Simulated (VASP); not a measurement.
# ZrH2Cl4 (I4/mmm) in VASP: single point with PBE

Aim: the single point of ZrH2Cl4 with PBE.

Everything below comes from runs of VASP 6.6.1. Logs are shortened: lines on timing, memory, paths and dates and some standing lists are left out, and cuts for length are marked.

**1. The cell of the first run**

Symmetry: I4/mmm, No. 139, tetragonal system. Conventional cell: a = 4.964 Å, b = 4.964 Å, c = 11.324 Å, α = 90.00°, β = 90.00°, γ = 90.00°. Within 3.2 Å of Zr (site symmetry 4/mmm) lie 6 Cl at 2.44 to 2.48 Å. H (site symmetry -4m2) has 6 Cl at 2.51 to 2.83 Å within 3.3 Å. Within 3.3 Å of Cl (site symmetry mmm) lie 2 Zr at 2.48 Å and 2 H at 2.83 Å. Within 3.2 Å of Cl (site symmetry 4mm) lie 1 Zr at 2.44 Å and 4 H at 2.51 Å.

**2. Single point, PBE**

INCAR

```
SYSTEM = ZrH2Cl4
ALGO = Normal
EDIFF = 1E-6
ENCUT = 500
GGA = PE
GGA_COMPAT = .FALSE.
ISIF = 2
ISMEAR = 0
LASPH = .TRUE.
LCHARG = .TRUE.
LELF = .TRUE.
LREAL = .FALSE.
LVHAR = .TRUE.
LWAVE = .FALSE.
NBANDS = 30
NELM = 120
PREC = Accurate
SIGMA = 0.15
```

KPOINTS

```
k-points
0
G
  3 3 3
  0 0 0
```

POSCAR

```
ZrH2Cl4
1.0
   -2.4818472283      2.4818472283      5.6619661127
    2.4818472283     -2.4818472283      5.6619661127
    2.4818472283      2.4818472283     -5.6619661127
Zr H Cl
1 2 4
Direct
    0.5000000000      0.5000000000      0.0000000000
    0.2500000000      0.7500000000      0.5000000000
    0.7500000000      0.2500000000      0.5000000000
    0.0000000000      0.5000000000      0.5000000000
    0.2841985742      0.2841985742      0.0000000000
    0.5000000000      0.0000000000      0.5000000000
    0.7158014258      0.7158014258      0.0000000000
```

Potentials or basis: VASP PAW PBE potentials, release 64 (Zr_sv, H, Cl).

Launch:

```bash
$ cat potpaw_PBE.64/Zr_sv/POTCAR potpaw_PBE.64/H/POTCAR potpaw_PBE.64/Cl/POTCAR > POTCAR
$ mpirun -np 1 vasp_std > vasp.out
```

OUTCAR:

```text
SYSTEM = ZrH2Cl4
   EDIFF = 1E-6
   ENCUT = 500
   GGA = PE
   ISIF = 2
   ISMEAR = 0
   LASPH = .TRUE.
   LREAL = .FALSE.
   NELM = 120
   PREC = Accurate

 ion  position               nearest neighbor table
   1  0.500  0.500  0.000-   5 2.44   7 2.44   6 2.48   4 2.48   6 2.48   4 2.48
   2  0.250  0.750  0.500-
   3  0.750  0.250  0.500-
   4  0.000  0.500  0.500-   1 2.48   1 2.48
   5  0.284  0.284  0.000-   1 2.44
   6  0.500  0.000  0.500-   1 2.48   1 2.48
   7  0.716  0.716  0.000-   1 2.44

  LATTYP: Found a body centered tetragonal cell.
 ALAT       =     4.9636944566
 C/A-ratio  =     2.2813515869

  Lattice vectors:

 A1 = (  -2.4818472283,   2.4818472283,   5.6619661127)
 A2 = (   2.4818472283,  -2.4818472283,   5.6619661127)
 A3 = (   2.4818472283,   2.4818472283,  -5.6619661127)

Analysis of symmetry for initial positions (statically):
=====================================================================
 Subroutine PRICEL returns:
 Original cell was already a primitive cell.

 Routine SETGRP: Setting up the symmetry group for a
 body centered tetragonal supercell.

 Subroutine GETGRP returns: Found 16 space group operations
 (whereof 16 operations were pure point group operations)
 out of a pool of 16 trial point group operations.

The static configuration has the point symmetry D_4h.

Analysis of symmetry for dynamics (positions and initial velocities):
=====================================================================
 Subroutine PRICEL returns:
 Original cell was already a primitive cell.

 Routine SETGRP: Setting up the symmetry group for a
 body centered tetragonal supercell.

 Subroutine GETGRP returns: Found 16 space group operations
 (whereof 16 operations were pure point group operations)
 out of a pool of 16 trial point group operations.

The dynamic configuration has the point symmetry D_4h.

 Subroutine INISYM returns: Found 16 space group operations
 (whereof 16 operations are pure point group operations),
 and found     1 'primitive' translations

----------------------------------------------------------------------------------------

                                     Primitive cell

  volume of cell :     139.5010

  direct lattice vectors                    reciprocal lattice vectors
    -2.481847228  2.481847228  5.661966113     0.000000000  0.201462844  0.088308547
     2.481847228 -2.481847228  5.661966113     0.201462844  0.000000000  0.088308547
     2.481847228  2.481847228 -5.661966113     0.201462844  0.201462844  0.000000000

  length of vectors
     6.661605782  6.661605782  6.661605782     0.219967445  0.219967445  0.284911486

  position of ions in fractional coordinates (direct lattice)
     0.500000000  0.500000000  0.000000000
     0.250000000  0.750000000  0.500000000
     0.750000000  0.250000000  0.500000000
     0.000000000  0.500000000  0.500000000
     0.284198574  0.284198574  0.000000000
     0.500000000  0.000000000  0.500000000
     0.715801426  0.715801426  0.000000000

  ion indices of the primitive-cell ions
   primitive index   ion index
                 1           1
                 2           2
                 3           3
                 4           4
                 5           5
                 6           6
                 7           7

----------------------------------------------------------------------------------------

 KPOINTS: k-points

Automatic generation of k-mesh.
 Grid dimensions read from file:
 generate k-points for:    3    3    3

 Generating k-lattice:

  Cartesian coordinates                     Fractional coordinates (reciprocal lattice)
     0.000000000  0.067154281  0.029436182     0.333333333  0.000000000 -0.000000000
     0.067154281  0.000000000  0.029436182     0.000000000  0.333333333 -0.000000000
     0.067154281  0.067154281  0.000000000     0.000000000  0.000000000  0.333333333

  Length of vectors
     0.073322482  0.073322482  0.094970495

  Shift w.r.t. Gamma in fractional coordinates (k-lattice)
     0.000000000  0.000000000  0.000000000

 Subroutine IBZKPT returns following result:
 ===========================================

 Found      6 irreducible k-points:

 Following reciprocal coordinates:
            Coordinates               Weight
  0.000000  0.000000  0.000000      1.000000
  0.333333  0.000000 -0.000000      8.000000
  0.333333  0.333333 -0.000000      8.000000
 -0.333333  0.333333  0.000000      4.000000
 -0.333333  0.333333  0.333333      4.000000
 -0.333333 -0.333333  0.333333      2.000000
   k-points           NKPTS =      6   k-points in BZ     NKDIM =      6   number of bands    NBANDS=     30
   number of dos      NEDOS =    301   number of ions     NIONS =      7
   total plane-waves  NPLWV = 125000
   dimension x,y,z NGX =    50 NGY =   50 NGZ =   50
   dimension x,y,z NGXF=   100 NGYF=  100 NGZF=  100
   ions per type =               1   2   4
   NGX,Y,Z   is equivalent  to a cutoff of  12.48, 12.48, 12.48 a.u.
   NGXF,Y,Z  is equivalent  to a cutoff of  24.96, 24.96, 24.96 a.u.
 SYSTEM =  ZrH2Cl4
   PREC   = accura    normal or accurate (medium, high low for compatibility)
   ISTART =      0    job   : 0-new  1-cont  2-samecut
   ICHARG =      2    charge: 1-file 2-atom 10-const
   ISPIN  =      1    spin polarized calculation?
   LNONCOLLINEAR =      F non collinear calculations
   LSORBIT =      F    spin-orbit coupling
   LASPH  =      T    aspherical Exc in radial PAW
   ENCUT  =  500.0 eV  36.75 Ry    6.06 a.u.  12.15 12.15 12.15*2*pi/ulx,y,z
   NELM   =    120;   NELMIN=  2; NELMDL= -5     # of ELM steps
   EDIFF  = 0.1E-05   stopping-criterion for ELM
   LREAL  =      F    real-space projection
   EDIFFG = 0.1E-04   stopping-criterion for IOM
   NSW    =      0    number of steps for IOM
   IBRION =     -1    ionic relax: 0-MD 1-quasi-New 2-CG
   NFREE  =      0    steps in history (QN), initial steepest desc. (CG)
   ISIF   =      2    stress and relaxation
   ISYM   =      2    0-nonsym 1-usesym 2-fastsym
   POTIM  = 0.5000    time-step for ionic-motion
   TEBEG  =    0.0;   TEEND  =   0.0 temperature during run
   PSTRESS=    0.0 pullay stress
   NELECT =      42.0000    total number of electrons
   NUPDOWN=      -1.0000    fix difference up-down
   EMIN   =  10.00;   EMAX   =-10.00  energy-range for DOS
   EFERMI =   0.00;   METHOD = LEGACY
   ISMEAR =     0;   SIGMA  =   0.15  broadening in eV -4-tet -1-fermi 0-gaus
   EFERMI_NEDOS =   21; number of points for ismear=-14 and -15
   IALGO  =     38    algorithm
   IMIX   =      4    mixing-type and parameters
     AMIX     =   0.40;   BMIX     =  1.00
     AMIX_MAG =   1.60;   BMIX_MAG =  1.00
  volume/ion in A,a.u.               =      19.93       134.49
  Fermi-wavevector in a.u.,A,eV,Ry     =   1.097233  2.073469 16.380326  1.203920
  Thomas-Fermi vector in A             =   2.233589
   LORBIT       =      0    0 simple, 1 ext, 2 COOP (PROOUT), +10 PAW based schemes
   GGA     = PE    functional components
   LHFCALC =     F    Hartree Fock is set to
   AEXX    =    0.0000 exact exchange contribution
   IVDW    =     0    specifies the selected vdW correction
   LEPSILON=     F    determine dielectric tensor
   LRPA    =     F    only Hartree local field effects (RPA)
 non-spin polarized calculation
 Gauss-broadening in eV      SIGMA  =   0.15
  energy-cutoff  :      500.00
  volume of cell :      139.50
 maximum number of plane-waves:      3561
 NGX is ok and might be reduce to    50
   NGX = 25   NGY = 25   NGZ = 25

 number of electron      42.0000002 magnetization

 Free energy of the ion-electron system (eV)
  ---------------------------------------------------
  ext. energy  EPLUGINS =         0.00000000
  ---------------------------------------------------
  free energy    TOTEN  =       -25.48483778 eV

  energy without entropy =      -25.44928609  energy(sigma->0) =      -25.46706194

 E-fermi :   3.3022     XC(G=0):  -8.6775

 val. band max:        3.1926526674   @ k =  -0.3333   0.3333   0.3333
 cond. band min:       3.3201027112   @ k =  -0.3333   0.3333   0.0000
 fundamental gap:      0.1274500438
 Fermi energy:         3.3021976146

 k-point     1 :       0.0000    0.0000    0.0000
  band No.  band energies     occupation
      1     -47.4966      2.00000
      2     -25.5988      2.00000
      3     -25.5988      2.00000
      4     -25.4754      2.00000
      5     -13.7397      2.00000
      6     -13.3215      2.00000
[... 22 lines left out ...]
     29      10.4591      0.00000
     30      11.5944      0.00000

 k-point     2 :       0.3333    0.0000   -0.0000
  band No.  band energies     occupation
      1     -47.4964      2.00000
      2     -25.6260      2.00000
      3     -25.5983      2.00000
      4     -25.4751      2.00000
      5     -13.5574      2.00000
      6     -13.1757      2.00000
[... 22 lines left out ...]
     29      10.3846      0.00000
     30      10.7310      0.00000

 k-point     3 :       0.3333    0.3333   -0.0000
  band No.  band energies     occupation
      1     -47.4961      2.00000
      2     -25.6255      2.00000
      3     -25.6255      2.00000
      4     -25.4748      2.00000
      5     -13.2533      2.00000
      6     -13.1442      2.00000
[... 22 lines left out ...]
     29       9.7324      0.00000
     30      10.1123      0.00000

 k-point     4 :      -0.3333    0.3333    0.0000
  band No.  band energies     occupation
      1     -47.4961      2.00000
      2     -25.6255      2.00000
      3     -25.6254      2.00000
      4     -25.4747      2.00000
      5     -13.2708      2.00000
      6     -13.1411      2.00000
[... 22 lines left out ...]
     29       9.4158      0.00000
     30       9.5620      0.00000

 k-point     5 :      -0.3333    0.3333    0.3333
  band No.  band energies     occupation
      1     -47.4964      2.00000
      2     -25.6260      2.00000
      3     -25.5983      2.00000
      4     -25.4754      2.00000
      5     -13.5394      2.00000
      6     -13.1721      2.00000
[... 22 lines left out ...]
     29      10.3850      0.00000
     30      10.6875      0.00000

 k-point     6 :      -0.3333   -0.3333    0.3333
  band No.  band energies     occupation
      1     -47.4966      2.00000
      2     -25.5988      2.00000
      3     -25.5988      2.00000
      4     -25.4758      2.00000
      5     -13.7036      2.00000
      6     -13.3237      2.00000
[... 22 lines left out ...]
     29       9.4857      0.00000
     30      11.4969      0.00000

------------------------ aborting loop because EDIFF is reached ----------------------------------------

  FORCE on cell =-STRESS in cart. coord.  units (eV):
  Direction    XX          YY          ZZ          XY          YZ          ZX
  --------------------------------------------------------------------------------------
  -------------------------------------------------------------------------------------
  Total        0.6136043      0.6136043      0.5336501      0.0000000      0.0000000      0.0000000
  in kB        7.0472817      7.0472817      6.1290031      0.0000000      0.0000000      0.0000000
  external PRESSURE =       6.7411888 kB  Pullay stress =       0.0000000 kB

 VOLUME and BASIS-vectors are now :
 -----------------------------------------------------------------------------
  energy-cutoff  :      500.00
  volume of cell :      139.50
      direct lattice vectors                 reciprocal lattice vectors
    -2.481847228  2.481847228  5.661966113     0.000000000  0.201462844  0.088308547
     2.481847228 -2.481847228  5.661966113     0.201462844  0.000000000  0.088308547
     2.481847228  2.481847228 -5.661966113     0.201462844  0.201462844  0.000000000

 POSITION                                       TOTAL-FORCE (eV/Angst)
 -----------------------------------------------------------------------------------
      0.00000      0.00000      5.66197         0.000000      0.000000      0.000000
      2.48185     -0.00000      2.83098         0.000000      0.000000      0.000000
     -0.00000      2.48185      2.83098         0.000000      0.000000      0.000000
      2.48185      0.00000      0.00000         0.000000      0.000000      0.000000
      0.00000      0.00000      3.21825        -0.000000     -0.000000     -0.023475
      0.00000      2.48185      0.00000         0.000000      0.000000      0.000000
      0.00000      0.00000      8.10569        -0.000000     -0.000000      0.023475
 -----------------------------------------------------------------------------------
    total drift:                               -0.000000      0.000000     -0.000000

  FREE ENERGIE OF THE ION-ELECTRON SYSTEM (eV)
  ---------------------------------------------------
  free  energy   TOTEN  =       -25.4848377821 eV

  energy  without entropy=      -25.4492860895  energy(sigma->0) =      -25.46706194
```

Wall time 44 s (1 thread of Intel Xeon 8481C, shared host); peak memory 0.34 GiB.

What came out:

```
Free energy            : -25.4848 eV
Pressure               : 0.7 GPa
Largest force          : 0.023 eV/Å
Band gap on the k mesh : zero (bands 21 and 22 overlap by 0.81 eV)
```

Forces on the atoms (eV/Å):
```
Zr   0.000  0.000  0.000
H    0.000  0.000  0.000
H    0.000  0.000  0.000
Cl   0.000  0.000  0.000
Cl   0.000  0.000 -0.023
Cl   0.000  0.000  0.000
Cl   0.000  0.000  0.023
```

Caveat: the k points lie up to 0.46 Å⁻¹ apart, too coarse for converged energies and pressures of a metal.

The gap in the log of VASP goes by the Fermi energy; the results here count the filled bands.